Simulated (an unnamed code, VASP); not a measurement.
## One calculation of LaInRu, two programs

File POSCAR:

```
LaInRu
1.0
    4.3747000000      0.0000000000      0.0000000000
    0.0000000000      4.3747000000      0.0000000000
    0.0000000000      0.0000000000      7.3531530000
In La Ru
2 2 2
Direct
    0.2500000000      0.2500000000      0.1750000000
    0.7500000000      0.7500000000      0.8250000000
    0.2500000000      0.2500000000      0.6790000000
    0.7500000000      0.7500000000      0.3210000000
    0.7500000000      0.2500000000      0.0000000000
    0.2500000000      0.7500000000      0.0000000000
```

The input INCAR.step1:

```
SYSTEM = LaInRu
PREC = Accurate ; ENCUT = 420
EDIFF = 1E-5 ; ISMEAR = -1
SIGMA = 0.1 ; LREAL = .False.
LASPH = .True. ; NELM = 200
ALGO = Normal ; ISIF = 2
LWAVE = .True. ; GGA = PE
NBANDS = 49 ; GGA_COMPAT = .False.
LMAXMIX = 6
```

The input INCAR.step2:

```
SYSTEM = LaInRu
PREC = Accurate ; ENCUT = 420
EDIFF = 1E-6 ; ISMEAR = -1
SIGMA = 0.1 ; LREAL = .False.
LASPH = .True. ; NELM = 200
ALGO = Normal ; ISIF = 2
LWAVE = .False. ; LCHARG = .True.
GGA = PE ; LHFCALC = .True.
AEXX = 0.25 ; PRECFOCK = Normal
LELF = .True. ; LVHAR = .True.
ISTART = 1 ; NBANDS = 49
GGA_COMPAT = .False. ; LMAXMIX = 6
```

KPOINTS

```
regular mesh
0
Gamma
  3 3 1
  0 0 0
```

Input for the unnamed code:

```yaml
crystal:
  lattice:
    - [4.3747, 0.0, 0.0]
    - [0.0, 4.3747, 0.0]
    - [0.0, 0.0, 7.353153]
  atoms:
    - { symbol: In, position: [0.25, 0.25, 0.175] }
    - { symbol: In, position: [0.75, 0.75, 0.825] }
    - { symbol: La, position: [0.25, 0.25, 0.679] }
    - { symbol: La, position: [0.75, 0.75, 0.321] }
    - { symbol: Ru, position: [0.75, 0.25, 0.0] }
    - { symbol: Ru, position: [0.25, 0.75, 0.0] }
  symmetry: { tolerance: 0.0003 }
kpoints:
  mp_grid: { grid: [3, 3, 1], shift: [0, 0, 0] }
magnetization:
  spin_polarized: false
scf:
  occupations: { method: fermi_dirac }
hamiltonian:
  pseudopotentials: { kind: paw }
  xc: pbe0
basis:
  ecutwfc: 420
  fft_grid_basis: typed
output:
  forces: true
  stress: true
  eigenvalues: true
  bader: true
  populations: true
  elf: true
  write_potential: true
  volumetric_format: npy
  dos:
    e_range: [-12, 8]
    de: 0.05
    projected: { site_lists: { In: [In], La: [La], Ru: [Ru] } }
    method: { smearing: { sigma: 0.1, scheme: gaussian } }
```

Alike in both runs: task single point; functional PBE0; k mesh 3 × 3 × 1; no spin polarisation.

```csv
,VASP,unnamed code
version,VASP 6.6.1,unnamed code
potentials or method,"VASP PAW PBE potentials, release 64 (In_d, La, Ru_sv)",PAW plane waves
plane-wave cutoff (eV),420,420
occupations,"fermi-dirac, width 0.1 eV",fermi-dirac
valence electrons in the cell,80,80
```

```csv
,VASP,unnamed code,unnamed code less VASP
rms of the force components (eV/Å),0.833,0.820,-0.0132
```

Atom by atom the forces differ by 0.016 eV/Å (rms over components). The unnamed code's warnings: filled band counts differ across k points, stress exchange threshold loose, stress scf threshold loose.

The k mesh is coarse, so the values compare programs but aren't converged. Spin-orbit coupling is off throughout.
